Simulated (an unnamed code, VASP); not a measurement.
**AlO in VASP and in the unnamed code**

Contents of INCAR:

```
ALGO     = Normal         # electronic algorithm
EDIFF    = 1E-7           # SCF threshold, eV
EDIFFG   = -0.04          # ionic threshold
ENCUT    = 600            # plane-wave cutoff, eV
GGA      = PE             # functional
IBRION   = 2              # ionic algorithm
ISIF     = 3              # what is computed and relaxed
ISMEAR   = 0              # smearing method
LASPH    = T              # aspherical terms in the spheres
LCHARG   = F              # write CHGCAR
LREAL    = F              # projectors in reciprocal space
LWAVE    = F              # write WAVECAR
NELM     = 100            # most SCF steps
NSW      = 90             # ionic steps
PREC     = Accurate       # precision mode
SIGMA    = 0.1            # smearing width, eV
```

The input KPOINTS:

```
k-points
0
Gamma
  6 6 2
```

POSCAR

```
AlO
1.0
    2.5028996300      0.0000000000      0.0000000000
   -1.2514498100      2.1675746600      0.0000000000
    0.0000000000      0.0000000000      8.0092788100
Al O
2 2
Direct
    0.0000000000      0.0000000000      0.7500000000
    0.0000000000      0.0000000000      0.2500000000
    0.3333333300      0.6666666700      0.8700000000
    0.6666666700      0.3333333300      0.1300000000
```

Input for the unnamed code:

```yaml
crystal:
  lattice:
    - [2.50289963, 0.0, 0.0]
    - [-1.25144981, 2.16757466, 0.0]
    - [0.0, 0.0, 8.00927881]
  atoms:
    - { symbol: Al, position: [0.0, 0.0, 0.75] }
    - { symbol: Al, position: [0.0, 0.0, 0.25] }
    - { symbol: O, position: [0.33333333, 0.66666667, 0.87] }
    - { symbol: O, position: [0.66666667, 0.33333333, 0.13] }
basis:
  ecutwfc: 420
kpoints:
  mp_grid: { grid: [6, 6, 2] }
hamiltonian:
  xc: pbe
scf:
  occupations: { method: gaussian, width: 0.1 }
  lower_state_search: "off"
output:
  forces: true
  stress: true
  eigenvalues: true
relax:
  adjacent_minimum: "off"
  f_tol: 0.04
  max_steps: 70
  cell: { stress_tol: 0.4 }
```

Change from the starting cell: ordered vacancies on the anion sites of cadmium iodide (P-3m1, No. 164).

Alike in both runs: task relaxation of cell and atoms; functional PBE; k mesh 6 × 6 × 2; occupations gaussian, width 0.1 eV; no spin polarisation.

```csv
,VASP,unnamed code
version,VASP 6.6.1,unnamed code
potentials or method,"VASP PAW PBE potentials, release 64 (Al, O), cutoff 600 eV","scalar-relativistic, plane waves, PAW"
valence electrons in the cell,18,18
```

|  | VASP | unnamed code | unnamed code less VASP |
| --- | --- | --- | --- |
| gap on the k mesh at the Fermi level, each at its own relaxed structure (eV) | 1.02 | 1.09 | +0.077 |
| relaxed volume (Å³/atom) | 13.68 | 14.59 | +0.914 |
| relaxed length of the cell vector where the two differ most in proportion (Å) | 7.193 | 7.619 | +0.4254 |

One of these differences is far larger than is usual between the two programs; its cause wasn't traced.

The k mesh is coarse, so the values compare programs but aren't converged. Noted on VASP's run: the volume moved by over 15 %.

Time and hardware:

|  | VASP | unnamed code |
| --- | --- | --- |
| wall time | not given | 13 s |
| run on | 1 core | 1 thread |
| processor | Intel Xeon 8259CL | Arm Neoverse V2 |
| launch command | `mpirun -np 1 vasp_std > vasp.out` | `dft run input.yaml --threads 1 --pin off --max-ram 2048MiB --backend cpu --events-out ev --progress --plain --runs-dir out` |

Each run was timed once on a shared host, so it is rough. The unnamed code's time covers its whole relaxation, of 18 steps. The unnamed code was a development build.
